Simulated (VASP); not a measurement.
# SnP4 (R-3m) in VASP: single point with PBE

Aim: the single point of SnP4 with PBE.

Program: VASP 6.6.1. These are calculated values, not measurements. Logs are shortened: lines on timing, memory, paths and dates and some standing lists are left out, and cuts for length are marked.

## 1. The cell of the first run

The structure is trigonal, space group R-3m (No. 166). The conventional cell has a = 5.541 Å, b = 5.541 Å, c = 11.958 Å, α = 90.00°, β = 90.00°, γ = 120.00°. Sn (site symmetry -3m) has 12 P at 2.77 to 3.77 Å within 3.8 Å. P (site symmetry 2/m) has 6 P at 2.56 to 2.77 Å and 2 Sn at 2.77 Å within 3.4 Å. Within 3.4 Å of P (site symmetry -3m) lie 6 P at 2.56 Å.

The cell was generated, and may not be a known phase.

## 2. Single point, PBE

INCAR

```
SYSTEM = SnP4
PREC = Accurate
ENCUT = 500
EDIFF = 1E-6
ISMEAR = 0
SIGMA = 0.2
LREAL = .False.
LASPH = .True.
NELM = 120
ALGO = Normal
ISIF = 2
LWAVE = .False.
LCHARG = .False.
GGA = PE
NBANDS = 25
GGA_COMPAT = .False.
```

KPOINTS

```
regular mesh
0
Gamma
  4 4 4
  0 0 0
```

POSCAR

```
SnP4
1.0
    2.7705560515      1.5995812808      3.9861001845
   -2.7705560515      1.5995812808      3.9861001845
    0.0000000000     -3.1991625656      3.9861001829
Sn P
1 4
Direct
    0.0000000000      0.0000000000      0.0000000000
    0.5000000000      0.5000000000      0.0000000000
    0.0000000000      0.5000000000      0.5000000000
    0.5000000000      0.0000000000      0.5000000000
    0.5000000000      0.5000000000      0.5000000000
```

Potentials or basis: VASP PAW PBE potentials, release 64 (Sn_d, P).

The run is started by

```bash
cat potpaw_PBE.64/Sn_d/POTCAR potpaw_PBE.64/P/POTCAR > POTCAR
mpirun -np 1 vasp_std > vasp.out
```

OUTCAR:

```text
SYSTEM = SnP4
   PREC = Accurate
   ENCUT = 500
   EDIFF = 1E-6
   ISMEAR = 0
   LREAL = .False.
   LASPH = .True.
   NELM = 120
   ISIF = 2
   GGA = PE

 ion  position               nearest neighbor table
   1  0.000  0.000  0.000-   3 2.77   4 2.77   3 2.77   4 2.77   2 2.77   2 2.77
   2  0.500  0.500  0.000-   5 2.56   5 2.56   4 2.77   3 2.77   4 2.77   3 2.77   1 2.77   1 2.77

   3  0.000  0.500  0.500-   5 2.56   5 2.56   2 2.77   1 2.77   2 2.77   1 2.77   4 2.77   4 2.77

   4  0.500  0.000  0.500-   5 2.56   5 2.56   2 2.77   2 2.77   1 2.77   1 2.77   3 2.77   3 2.77

   5  0.500  0.500  0.500-   2 2.56   2 2.56   4 2.56   3 2.56   4 2.56   3 2.56

  LATTYP: Found a trigonal (rhomboedric) cell.
 ALAT       =     5.1111286219
 COS(alpha) =     0.4123344165

  Lattice vectors:

 A1 = (   2.7705560515,   1.5995812808,   3.9861001845)
 A2 = (  -2.7705560515,   1.5995812808,   3.9861001845)
 A3 = (   0.0000000000,  -3.1991625656,   3.9861001829)

Analysis of symmetry for initial positions (statically):
=====================================================================
 Subroutine PRICEL returns:
 Original cell was already a primitive cell.

 Routine SETGRP: Setting up the symmetry group for a
 trigonal (rhombohedral) supercell.

 Subroutine GETGRP returns: Found 12 space group operations
 (whereof 12 operations were pure point group operations)
 out of a pool of 12 trial point group operations.

The static configuration has the point symmetry D_3d.

Analysis of symmetry for dynamics (positions and initial velocities):
=====================================================================
 Subroutine PRICEL returns:
 Original cell was already a primitive cell.

 Routine SETGRP: Setting up the symmetry group for a
 trigonal (rhombohedral) supercell.

 Subroutine GETGRP returns: Found 12 space group operations
 (whereof 12 operations were pure point group operations)
 out of a pool of 12 trial point group operations.

The dynamic configuration has the point symmetry D_3d.

 Subroutine INISYM returns: Found 12 space group operations
 (whereof 12 operations are pure point group operations),
 and found     1 'primitive' translations

----------------------------------------------------------------------------------------

                                     Primitive cell
[... 84 lines left out ...]
   NELM   =    120;   NELMIN=  2; NELMDL= -5     # of ELM steps
   EDIFF  = 0.1E-05   stopping-criterion for ELM
   LREAL  =      F    real-space projection
   EDIFFG = 0.1E-04   stopping-criterion for IOM
   NSW    =      0    number of steps for IOM
   IBRION =     -1    ionic relax: 0-MD 1-quasi-New 2-CG
   NFREE  =      0    steps in history (QN), initial steepest desc. (CG)
   ISIF   =      2    stress and relaxation
   ISYM   =      2    0-nonsym 1-usesym 2-fastsym
   POTIM  = 0.5000    time-step for ionic-motion
   TEBEG  =    0.0;   TEEND  =   0.0 temperature during run
   PSTRESS=    0.0 pullay stress
   NELECT =      34.0000    total number of electrons
   NUPDOWN=      -1.0000    fix difference up-down
   EMIN   =  10.00;   EMAX   =-10.00  energy-range for DOS
   EFERMI =   0.00;   METHOD = LEGACY
   ISMEAR =     0;   SIGMA  =   0.20  broadening in eV -4-tet -1-fermi 0-gaus
   EFERMI_NEDOS =   21; number of points for ismear=-14 and -15
   IALGO  =     38    algorithm
   IMIX   =      4    mixing-type and parameters
     AMIX     =   0.40;   BMIX     =  1.00
     AMIX_MAG =   1.60;   BMIX_MAG =  1.00
  volume/ion in A,a.u.               =      21.20       143.05
  Fermi-wavevector in a.u.,A,eV,Ry     =   1.120668  2.117755 17.087507  1.255896
  Thomas-Fermi vector in A             =   2.257316
   LORBIT       =      0    0 simple, 1 ext, 2 COOP (PROOUT), +10 PAW based schemes
   GGA     = PE    functional components
   LHFCALC =     F    Hartree Fock is set to
   AEXX    =    0.0000 exact exchange contribution
   IVDW    =     0    specifies the selected vdW correction
   LEPSILON=     F    determine dielectric tensor
   LRPA    =     F    only Hartree local field effects (RPA)
 non-spin polarized calculation
 Gauss-broadening in eV      SIGMA  =   0.20
  energy-cutoff  :      500.00
  volume of cell :      105.99
 maximum number of plane-waves:      2704
 NGX is ok and might be reduce to    40

 number of electron      33.9999996 magnetization

 Free energy of the ion-electron system (eV)
  ---------------------------------------------------
  ext. energy  EPLUGINS =         0.00000000
  ---------------------------------------------------
  free energy    TOTEN  =       -22.12448372 eV

  energy without entropy =      -22.05951418  energy(sigma->0) =      -22.09199895

 E-fermi :   6.5606     XC(G=0):  -9.8298

 val. band max:        6.5279379603   @ k =   0.5000   0.5000   0.2500
 cond. band min:       6.6111972782   @ k =   0.5000   0.2500   0.2500
 fundamental gap:      0.0832593178
 Fermi energy:         6.5606307670

 k-point     1 :       0.0000    0.0000    0.0000
  band No.  band energies     occupation
      1     -15.4074      2.00000
      2     -15.3452      2.00000
      3     -15.3452      2.00000
      4     -15.2972      2.00000
      5     -15.2972      2.00000
      6      -7.9143      2.00000
[... 353 lines left out ...]
     24      14.2310      0.00000
     25      14.2315      0.00000

------------------------ aborting loop because EDIFF is reached ----------------------------------------

  FORCE on cell =-STRESS in cart. coord.  units (eV):
  Direction    XX          YY          ZZ          XY          YZ          ZX
  --------------------------------------------------------------------------------------
  -------------------------------------------------------------------------------------
  Total        0.1006098      0.1006098      0.1737258      0.0000000     -0.0000000      0.0000000
  in kB        1.5208207      1.5208207      2.6260450      0.0000000     -0.0000000      0.0000000
  external PRESSURE =       1.8892288 kB  Pullay stress =       0.0000000 kB

 VOLUME and BASIS-vectors are now :
 -----------------------------------------------------------------------------
  energy-cutoff  :      500.00
  volume of cell :      105.99
      direct lattice vectors                 reciprocal lattice vectors
     2.770556051  1.599581281  3.986100185     0.180469188  0.104193934  0.083623923
    -2.770556051  1.599581281  3.986100185    -0.180469188  0.104193934  0.083623923
     0.000000000 -3.199162566  3.986100183     0.000000000 -0.208387868  0.083623923

 POSITION                                       TOTAL-FORCE (eV/Angst)
 -----------------------------------------------------------------------------------
      0.00000      0.00000      0.00000        -0.000000     -0.000000     -0.000000
      0.00000      1.59958      3.98610        -0.000000      0.000000      0.000000
     -1.38528     -0.79979      3.98610        -0.000000     -0.000000      0.000000
      1.38528     -0.79979      3.98610        -0.000000      0.000000     -0.000000
      0.00000     -0.00000      5.97915         0.000000     -0.000000     -0.000000
 -----------------------------------------------------------------------------------
    total drift:                               -0.000000     -0.000000     -0.000000

  FREE ENERGIE OF THE ION-ELECTRON SYSTEM (eV)
  ---------------------------------------------------
  free  energy   TOTEN  =       -22.1244837178 eV

  energy  without entropy=      -22.0595141794  energy(sigma->0) =      -22.09199895
```

OSZICAR:

```text
N       E                     dE             d eps       ncg     rms          rms(c)
DAV:   1     0.239144964367E+03    0.23914E+03   -0.14547E+04   653   0.142E+03
DAV:   2     0.705125096416E+01   -0.23209E+03   -0.21810E+03   690   0.354E+02
DAV:   3    -0.213019413158E+02   -0.28353E+02   -0.27134E+02   850   0.109E+02
DAV:   4    -0.224980692431E+02   -0.11961E+01   -0.11835E+01   779   0.232E+01
DAV:   5    -0.225376501367E+02   -0.39581E-01   -0.39552E-01   956   0.438E+00    0.802E+00
DAV:   6    -0.221639077512E+02    0.37374E+00   -0.71861E-01   857   0.602E+00    0.468E+00
DAV:   7    -0.221294648820E+02    0.34443E-01   -0.14941E-01   764   0.181E+00    0.210E+00
DAV:   8    -0.221244671126E+02    0.49978E-02   -0.26114E-02   810   0.954E-01    0.288E-01
DAV:   9    -0.221243010256E+02    0.16609E-03   -0.31762E-03   836   0.323E-01    0.117E-01
DAV:  10    -0.221244410540E+02   -0.14003E-03   -0.64512E-04   736   0.135E-01    0.487E-02
DAV:  11    -0.221244740049E+02   -0.32951E-04   -0.14049E-04   835   0.902E-02    0.271E-02
DAV:  12    -0.221244840649E+02   -0.10060E-04   -0.46752E-05   824   0.498E-02    0.802E-03
DAV:  13    -0.221244837178E+02    0.34705E-06   -0.66379E-06   796   0.143E-02
   1 F= -.22124484E+02 E0= -.22091999E+02  d E =-.649695E-01
```

stdout:

```text
POSCAR found type information on POSCAR SnP
 POSCAR found :  2 types and       5 ions
 scaLAPACK will be used
 LDA part: xc-table for (Slater+PW92), standard interpolation
 POSCAR, INCAR and KPOINTS ok, starting setup
 FFT: planning ... GRIDC
 FFT: planning ... GRID_SOFT
 FFT: planning ... GRID
 WAVECAR not read
 entering main loop
```

It used 38 s of CPU time on 1 thread of Intel Xeon 8481C (shared host).

What came out:

| Quantity | Value |
| --- | --- |
| Free energy | -22.1245 eV |
| Pressure | 0.2 GPa |
| Band gap on the k mesh | zero (bands 17 and 18 overlap by 1.51 eV) |

Levels at points of the mesh, in eV from the Fermi level:
```tsv
k point	band 14	band 15	band 16	band 17	band 18	band 19	band 20	band 21
(0.00, 0.00, 0.00)	-3.87	-3.24	-3.24	1.19	2.09	2.69	3.04	3.04
(0.50, 0.00, 0.00)	-2.70	-1.61	-1.48	-0.84	-0.20	0.10	1.04	1.90
(0.50, 0.50, 0.00)	-1.78	-1.77	-0.66	-0.63	-0.08	-0.08	0.81	1.45
(0.50, 0.50, 0.50)	-0.87	-0.87	-0.75	-0.33	-0.31	-0.31	2.25	3.32
```

Caveat: spin-orbit coupling is left out, which moves the levels of the heavy elements.

The gap in the log of VASP goes by the Fermi energy; the results here count the filled bands.